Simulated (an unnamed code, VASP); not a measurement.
LiSnF3 in VASP and in the unnamed code

Contents of INCAR:

```
  ALGO = Normal
  EDIFF = 1E-6
  ENCUT = 1350
  GGA = PE
  GGA_COMPAT = False
  ISIF = 2
  ISMEAR = 0
  LASPH = True
  LCHARG = True
  LELF = True
  LREAL = False
  LVHAR = True
  LWAVE = False
  NBANDS = 27
  NELM = 120
  PREC = Accurate
  SIGMA = 0.02
```

File KPOINTS:

```
k-points
0
Gamma
  6 6 6
```

The input POSCAR:

```
LiSnF3
1.0
    2.9089502511      1.6794832105      2.4986887242
   -2.9089502511      1.6794832105      2.4986887242
    0.0000000000     -3.3589664210      2.4986887242
Li Sn F
1 1 3
Direct
    0.9777097963      0.9777097963      0.9777097963
    0.4020266443      0.4020266443      0.4020266443
    0.0506879803      0.5236536504      0.0506879803
    0.0506879803      0.0506879803      0.5236536504
    0.5236536504      0.0506879803      0.0506879803
```

Input for the unnamed code:

```yaml
crystal:
  lattice:
    - [2.9089502511, 1.6794832105, 2.4986887242]
    - [-2.9089502511, 1.6794832105, 2.4986887242]
    - [0.0, -3.358966421, 2.4986887242]
  atoms:
    - { symbol: Li, position: [0.9777097963, 0.9777097963, 0.9777097963] }
    - { symbol: Sn, position: [0.4020266443, 0.4020266443, 0.4020266443] }
    - { symbol: F, position: [0.0506879803, 0.5236536504, 0.0506879803] }
    - { symbol: F, position: [0.0506879803, 0.0506879803, 0.5236536504] }
    - { symbol: F, position: [0.5236536504, 0.0506879803, 0.0506879803] }
basis:
  ecutwfc: 420
kpoints:
  mp_grid: { grid: [6, 6, 6] }
  band_path:
    path:
      - [[0.0, 0.0, 0.0], [0.5, 0.5, 0.5], [0.53214665, 0.46785335, 0.5]]
      - [[0.5, -0.46785335, 0.46785335], [0.5, 0.0, 0.0], [0.0, 0.0, 0.0], [0.48392667, -0.48392667, 0.0]]
      - [[0.51607333, 0.0, 0.48392667], [0.5, 0.0, 0.5], [0.0, 0.0, 0.0]]
    npoints: 14
hamiltonian:
  xc: pbe
scf:
  occupations: { method: gaussian, width: 0.02 }
  n_extra_bands: 12
output:
  forces: true
  stress: true
  eigenvalues: true
  populations: true
  dos: { projected: true, de: 0.02, nscf_kmesh: { grid: [9, 9, 9] } }
  bader: true
  write_density: true
  write_potential: true
  elf: true
  volumetric_format: npy
```

Alike in both runs: task single point; functional PBE; k mesh 6 × 6 × 6; occupations gaussian, width 0.02 eV; no spin polarisation.

|  | VASP | unnamed code |
| --- | --- | --- |
| version | VASP 6.6.1 | unnamed code |
| potentials or method | VASP PAW PBE potentials, release 64 (Li_sv, Sn_d, F_h) | scalar-relativistic, plane waves, PAW |
| plane-wave cutoff (eV) | 1350 | 420 |
| valence electrons in the cell | 38 | 38 |

|  | VASP | unnamed code | unnamed code less VASP |
| --- | --- | --- | --- |
| gap on the k mesh at the Fermi level (eV) | 3.90 | 3.91 | +0.016 |
| least direct gap on the mesh (eV) | 4.16 | 4.17 | +0.014 |
| pressure (GPa) | -0.2 | 0.0 | +0.20 |
| traceless stress, the component that is largest in VASP (GPa) | 0.10 | 0.01 | -0.087 |
| rms of the force components (eV/Å) | 0.029 | 0.000 | -0.0293 |

Atom by atom the forces differ by 0.029 eV/Å (rms over components). The functional is the same, so the differences come from potentials, cutoffs and numerics.

Time and hardware:

- unnamed code: 43 s of wall time on 1 thread of an Intel Xeon 6975P-C (Granite Rapids), started by `dft run input.yaml --threads 1 --pin off --max-ram 2048MiB --backend cpu --events-out ev --progress --plain --runs-dir out`.

Each run was timed once on a shared host, so it is rough. A time includes anything else that the run computed. The unnamed code was a development build. These times show the scale of the cost.
